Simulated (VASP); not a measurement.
# SiO2 (P3_221) in VASP: vibrations by perturbation theory with PBE

Aim: the vibrations by perturbation theory of SiO2 with PBE.

All numbers are computed with VASP 6.6.1; they aren't measurements. Logs are shortened: lines on timing, memory, paths and dates and some standing lists are left out, and cuts for length are marked.

### 1 The cell of the first run

The structure is trigonal, space group P3_221 (No. 154). The conventional cell has a = 5.021 Å, b = 5.021 Å, c = 5.509 Å, α = 90.00°, β = 90.00°, γ = 120.00°. Si (site symmetry 2) has 4 O at 1.63 Å within 2.2 Å. Within 2.2 Å of O (site symmetry 1) lie 2 Si at 1.63 Å.

### 2 Vibrations by perturbation theory, PBE

Contents of INCAR:

```
PREC     = Accurate       # precision mode
ENCUT    = 600            # plane-wave cutoff, eV
EDIFF    = 1E-8           # SCF threshold, eV
ISMEAR   = 0              # smearing method
SIGMA    = 0.01           # smearing width, eV
LREAL    = F              # projectors in reciprocal space
LASPH    = T              # aspherical terms in the spheres
NELM     = 120            # most SCF steps
ALGO     = Normal         # electronic algorithm
ISIF     = 2              # what is computed and relaxed
LWAVE    = F              # write WAVECAR
LCHARG   = F              # write CHGCAR
GGA      = PE             # functional
NBANDS   = 34             # bands
IBRION   = 8              # ionic algorithm
NSW      = 1              # ionic steps
LEPSILON = T              # dielectric tensor by DFPT
GGA_COMPAT= F            
KPAR     = 4
```

Contents of KPOINTS:

```
Automatic mesh
0
Gamma
  6 6 5
```

Contents of POSCAR:

```
SiO2
1.0
    5.0208190287      0.0000000000      0.0000000000
   -2.5104095144      4.3481568267      0.0000000000
    0.0000000000      0.0000000000      5.5092742089
Si O
3 6
Direct
    0.0000000000      0.4764746645      0.3333333333
    0.5235253355      0.5235253355      0.0000000000
    0.4764746645      0.0000000000      0.6666666667
    0.1585800906      0.7441371933      0.5388504994
    0.5855571027      0.8414199094      0.8721838328
    0.2558628067      0.4144428973      0.2055171661
    0.4144428973      0.2558628067      0.7944828339
    0.8414199094      0.5855571027      0.1278161672
    0.7441371933      0.1585800906      0.4611495006
```

Potentials or basis: VASP PAW PBE potentials, release 64 (Si, O).

On the command line:

```console
cat potpaw_PBE.64/Si/POTCAR potpaw_PBE.64/O/POTCAR > POTCAR
mpirun -np 4 vasp_std > vasp.out
```

OUTCAR:

```text
PREC = Accurate
   ENCUT = 600
   EDIFF = 1E-8
   ISMEAR = 0
   LREAL = F
   LASPH = T
   NELM = 120
   ISIF = 2
   GGA = PE
   IBRION = 8
   NSW = 1
   LEPSILON = T

 ion  position               nearest neighbor table
   1  0.000  0.476  0.333-   6 1.63   9 1.63   8 1.63   4 1.63   2 3.12   2 3.12   3 3.12   3 3.12

   2  0.524  0.524  0.000-   8 1.63   5 1.63   6 1.63   7 1.63   1 3.12   1 3.12   3 3.12   3 3.12

   3  0.476  0.000  0.667-   7 1.63   4 1.63   9 1.63   5 1.63   2 3.12   2 3.12   1 3.12   1 3.12

   4  0.159  0.744  0.539-   3 1.63   1 1.63
   5  0.586  0.841  0.872-   2 1.63   3 1.63
   6  0.256  0.414  0.206-   1 1.63   2 1.63
   7  0.414  0.256  0.794-   3 1.63   2 1.63
   8  0.841  0.586  0.128-   2 1.63   1 1.63
   9  0.744  0.159  0.461-   1 1.63   3 1.63

  LATTYP: Found a hexagonal cell.
 ALAT       =     5.0208190287
 C/A-ratio  =     1.0972859562

  Lattice vectors:

[... 1269 lines left out ...]
  5Z     1.253115   -0.259935   -3.192273    2.468057   -7.431039    7.026202    8.419483   -5.748602   12.294233    1.708620    0.744321    2.136076  -14.818850   18.575353  -23.856557   -1.044212   -1.892258    2.125443    0.481915   -0.468128   -1.141946    1.848854   -1.224117    1.651149   -0.316983   -2.295593    2.957673
  6X    17.342048   -2.855121   -9.359498   10.040958    3.431675   -9.779846   -0.091934    0.809452    1.521567    0.434779   -1.277366   -1.497302   -0.271987    0.860810   -1.042575  -38.437575   -1.134459   23.499304    1.113591   -0.943803   -2.139343    7.676341   -0.016685    0.653101    2.193778    1.125497   -1.855408
  6Y    -3.479379    3.059974    1.451057    4.100936    4.205074   -4.268997    0.355078   -1.616904    0.600067   -0.703821    0.645751    1.115337    0.293644    1.357951   -1.906886   -1.137569   -7.965298    3.547731   -0.724877    0.152759    0.861857    0.010612   -0.633533   -0.180877    1.285376    0.794226   -1.219289
  6Z    -7.669497    1.578120    7.026202   -9.188177   -4.417185   12.294233   -0.851668   -0.955262   -3.192273   -1.116638    1.850443    2.125443   -0.209709   -1.851869    2.136076   23.496152    3.545824  -23.856557   -1.829550    1.422312    2.957673   -0.646368   -0.183286   -1.141946   -1.984544   -0.989096    1.651149
  7X    -1.739918   -0.596386    0.241110    2.402329   -0.309229   -1.192863    9.373411   -8.080074   -5.936401    0.100175    0.076634    0.128231    1.446566   -3.586151    0.483195    1.115527   -0.723759   -1.816062  -14.599550   12.625321    8.677227    0.450573    0.710814    1.130124    1.450887   -0.117171   -1.714561
  7Y    -0.142012    0.031079   -1.617749   -0.978490   11.843703   10.604093   -7.455815   11.028611    7.380035   -0.083245    2.887828    2.216475   -3.613448    5.596243   -0.475164   -0.942686    0.150824    1.421797   12.628431  -31.803323  -22.124859    1.277980    0.635391    1.856339   -0.690715   -0.370357    0.739033
  7Z     0.401447    1.215197   -3.192273   -0.768694   10.165787   12.294233   -5.201440    5.852919    7.026202   -0.135690    2.213213    1.651149   -0.164454    0.651415   -1.141946   -2.146533    0.873281    2.957673    8.677302  -22.121177  -23.856557    1.498911    1.107548    2.136076   -2.160850    0.041815    2.125443
  8X    10.040958   -3.431675    9.779846   17.342048    2.855121    9.359498   -0.091934   -0.809452   -1.521567    1.113591    0.943803    2.139343    2.193778   -1.125497    1.855408    7.676341    0.016685   -0.653101    0.434779    1.277366    1.497302  -38.437575    1.134459  -23.499304   -0.271987   -0.860810    1.042575
  8Y    -4.100936    4.205074   -4.268997    3.479379    3.059974    1.451057   -0.355078   -1.616904    0.600067    0.724877    0.152759    0.861857   -1.285376    0.794226   -1.219289   -0.010612   -0.633533   -0.180877    0.703821    0.645751    1.115337    1.137569   -7.965298    3.547731   -0.293644    1.357951   -1.906886
  8Z     9.188177   -4.417185   12.294233    7.669497    1.578120    7.026202    0.851668   -0.955262   -3.192273    1.829550    1.422312    2.957673    1.984544   -0.989096    1.651149    0.646368   -0.183286   -1.141946    1.116638    1.850443    2.125443  -23.496152    3.545824  -23.856557    0.209709   -1.851869    2.136076
  9X     3.887574    4.288565   -3.423097   -0.731405    0.724277    1.280457    8.925761    4.744796   -8.586983    1.441306    3.610411    0.169906   -0.329592    0.108346   -0.323281    2.188052    1.288682   -1.983639    1.450360   -0.700753   -2.172699   -0.264871   -0.299878    0.217259  -16.567184  -13.764445   14.822077
  9Y     4.912824   16.514449   -8.831092    1.178651   -0.977433    1.017682    4.075534    5.320271   -6.335097    3.583114    5.601503    0.656041   -0.110581    1.595943   -2.283654    1.128803    0.799951   -0.997186   -0.133587   -0.364396    0.050547   -0.873423    1.345401   -1.854370  -13.761335  -29.835689   18.577128
  9Z    -2.468057   -7.431039    7.026202   -1.253115   -0.259935   -3.192273   -8.419483   -5.748602   12.294233   -0.481915   -0.468128   -1.141946    0.316983   -2.295593    2.957673   -1.848854   -1.224117    1.651149   -1.708620    0.744321    2.136076    1.044212   -1.892258    2.125443   14.818850   18.575353  -23.856557

 Eigenvectors and eigenvalues of the dynamical matrix
   1 f  =   34.006800 THz   213.671023 2PiTHz 1134.344731 cm-1   140.640759 meV
   2 f  =   34.006800 THz   213.671023 2PiTHz 1134.344731 cm-1   140.640759 meV
   3 f  =   31.660554 THz   198.929131 2PiTHz 1056.082421 cm-1   130.937473 meV
   4 f  =   31.304218 THz   196.690202 2PiTHz 1044.196311 cm-1   129.463784 meV
   5 f  =   31.135007 THz   195.627021 2PiTHz 1038.552055 cm-1   128.763986 meV
   6 f  =   31.135007 THz   195.627021 2PiTHz 1038.552055 cm-1   128.763986 meV
[... 16 lines left out ...]
  23 f  =    3.489752 THz    21.926759 2PiTHz  116.405599 cm-1    14.432448 meV
  24 f  =    3.489752 THz    21.926759 2PiTHz  116.405599 cm-1    14.432448 meV
  25 f/i=    0.004223 THz     0.026536 2PiTHz    0.140875 cm-1     0.017466 meV
  26 f/i=    0.009458 THz     0.059426 2PiTHz    0.315483 cm-1     0.039115 meV
  27 f/i=    0.009458 THz     0.059426 2PiTHz    0.315483 cm-1     0.039115 meV

 MACROSCOPIC STATIC DIELECTRIC TENSOR IONIC CONTRIBUTION
 ------------------------------------------------------
           2.094342    -0.000000     0.000000
          -0.000000     2.094342     0.000000
           0.000000     0.000000     2.292654
 ------------------------------------------------------

 ELASTIC MODULI CONTR FROM IONIC RELAXATION (kBar)
 Direction    XX          YY          ZZ          XY          YZ          ZX
 --------------------------------------------------------------------------------
 XX       -2291.1431   -815.4310  -1319.2078      0.0000    307.3178     -0.0000
 YY        -815.4310  -2291.1431  -1319.2078      0.0000   -307.3178      0.0000
 ZZ       -1319.2078  -1319.2078  -1661.5293      0.0000     -0.0000     -0.0000
 XY           0.0000      0.0000      0.0000   -737.8667      0.0000    308.8747
 YZ         307.3178   -307.3178     -0.0000      0.0000  -1195.6472      0.0000
 ZX          -0.0000      0.0000     -0.0000    308.8747      0.0000  -1202.2089
 --------------------------------------------------------------------------------

 PIEZOELECTRIC TENSOR IONIC CONTR  for field in x, y, z        (C/m^2)
          XX          YY          ZZ          XY          YZ          ZX
  --------------------------------------------------------------------------------
  x     0.25607    -0.25607    -0.00000     0.00000     0.07651    -0.00000
  y     0.00000     0.00000    -0.00000    -0.25607    -0.00000    -0.07899
  z     0.00000     0.00000     0.00000    -0.00244    -0.00000     0.00000
```

It took 13 min on 4 MPI ranks of Intel Xeon 6975P-C (Granite Rapids), shared host; peak memory 1.1 GiB.

What came out:

```yaml
Electronic_dielectric_tensor_diagonal: 2.42, 2.42, 2.44
Born_charges_mean_of_the_diagonal: Si +3.37; O -1.69 e
Highest_phonon_frequency_at_Γ_LO-TO_splitting_left_out: 1134 cm⁻¹
```

Phonon frequencies in cm⁻¹ (negative: imaginary):
```csv
q point,frequencies
"(0.000, 0.000, 0.000)",0 0 0 116 116 162 247 247 341 352 374 374 417 417 432 455 662 662 749 759 759 1039 1039 1044 1056 1134 1134
```

Electronic dielectric tensor:
```
2.42 0.00 0.00
0.00 2.42 0.00
0.00 0.00 2.44
```

Born effective charge tensors (e):
atom 1, Si
```
 3.51  0.30  0.23
 0.30  3.16  0.13
-0.20 -0.11  3.45
```
atom 2, Si
```
 3.51 -0.30 -0.23
-0.30  3.16  0.13
 0.20 -0.11  3.45
```
atom 3, Si
```
 2.99  0.00  0.00
 0.00  3.69 -0.27
 0.00  0.23  3.45
```
atom 4, O
```
-1.32 -0.54 -0.37
-0.49 -2.02 -0.74
-0.32 -0.78 -1.72
```
atom 5, O
```
-1.40  0.54 -0.46
 0.58 -1.94  0.69
-0.51  0.67 -1.72
```
atom 6, O
```
-2.29 -0.07  0.83
-0.02 -1.05  0.05
 0.83  0.11 -1.72
```
atom 7, O
```
-1.32  0.54  0.37
 0.49 -2.02 -0.74
 0.32 -0.78 -1.72
```
atom 8, O
```
-2.29  0.07 -0.83
 0.02 -1.05  0.05
-0.83  0.11 -1.72
```
atom 9, O
```
-1.40 -0.54  0.46
-0.58 -1.94  0.69
 0.51  0.67 -1.72
```
